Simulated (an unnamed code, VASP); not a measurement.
**GaBSb2 in VASP and in the unnamed code**

File POSCAR:

```
GaBSb2
1.0
    4.0725412184      0.0000000000      0.0000000000
    0.0000000000      4.0725412184      0.0000000000
    0.0000000000      0.0000000000      5.9141367592
B Sb Ga
1 2 1
Direct
    0.0000000000      0.0000000000      0.0000000000
    0.0000000000      0.5000000000      0.2172915758
    0.5000000000      0.0000000000      0.7827084242
    0.5000000000      0.5000000000      0.5000000000
```

The input INCAR.step1:

```
SYSTEM = GaBSb2
ALGO = Normal
EDIFF = 1E-4
ENCUT = 520
GGA = PE
ISMEAR = -1
LASPH = .True.
LCHARG = .False.
LREAL = .False.
LWAVE = .True.
NBANDS = 21
NELM = 100
PREC = Accurate
SIGMA = 0.02
```

Contents of INCAR.step2:

```
SYSTEM = GaBSb2
ALGO = Normal
EDIFF = 1E-7
ENCUT = 520
ISIF = 2
ISMEAR = -1
ISTART = 1
LASPH = .True.
LCHARG = .False.
LMIXTAU = .True.
LREAL = .False.
LWAVE = .False.
METAGGA = R2SCAN
NBANDS = 21
NELM = 100
PREC = Accurate
SIGMA = 0.02
```

File KPOINTS:

```
k-points
0
Gamma
  6 6 4
  0 0 0
```

Input for the unnamed code:

```yaml
crystal:
  lattice:
    - [4.0725412184, 0.0, 0.0]
    - [0.0, 4.0725412184, 0.0]
    - [0.0, 0.0, 5.9141367592]
  atoms:
    - { symbol: B, position: [0.0, 0.0, 0.0] }
    - { symbol: Sb, position: [0.0, 0.5, 0.2172915758] }
    - { symbol: Ga, position: [0.5, 0.5, 0.5] }
    - { symbol: Sb, position: [0.5, 0.0, 0.7827084242] }
kpoints:
  mp_grid: { grid: [6, 6, 4] }
hamiltonian:
  xc: r2scan
scf:
  occupations: { method: fermi_dirac, width: 0.02 }
  n_extra_bands: 5
output:
  forces: true
  stress: true
  eigenvalues: true
```

Alike in both runs: task single point; functional r2SCAN; k mesh 6 × 6 × 4; occupations fermi-dirac, width 0.02 eV; no spin polarisation.

```csv
,VASP,unnamed code
version,VASP 6.6.1,unnamed code
potentials or method,"VASP PAW PBE potentials, release 64 (B, Sb, Ga_d)","plane waves, PAW"
plane-wave cutoff (eV),520,500
valence electrons in the cell,26,46
```

```tsv
	VASP	unnamed code	unnamed code less VASP
pressure (GPa)	-3.5	-3.7	-0.16
rms of the force components (eV/Å)	0.028	0.021	-0.0065
```

VASP's potentials were made for PBE, not for r2SCAN. VASP's potentials hold 26 valence electrons a cell and the unnamed code's 46, so a difference there can come from the potentials and not from the codes.

Spin-orbit coupling is off throughout.

Run times:

- unnamed code: 7.8 s of wall time on 2 threads of an Arm Neoverse V2, started by `dft run input.yaml --threads 2 --pin off --max-ram 2764MiB --backend cpu --events-out ev --progress --plain --runs-dir out`.

Each run was timed once on a host shared with other jobs, which can slow it. A run may also have computed things that aren't shown. The unnamed code was a development build.
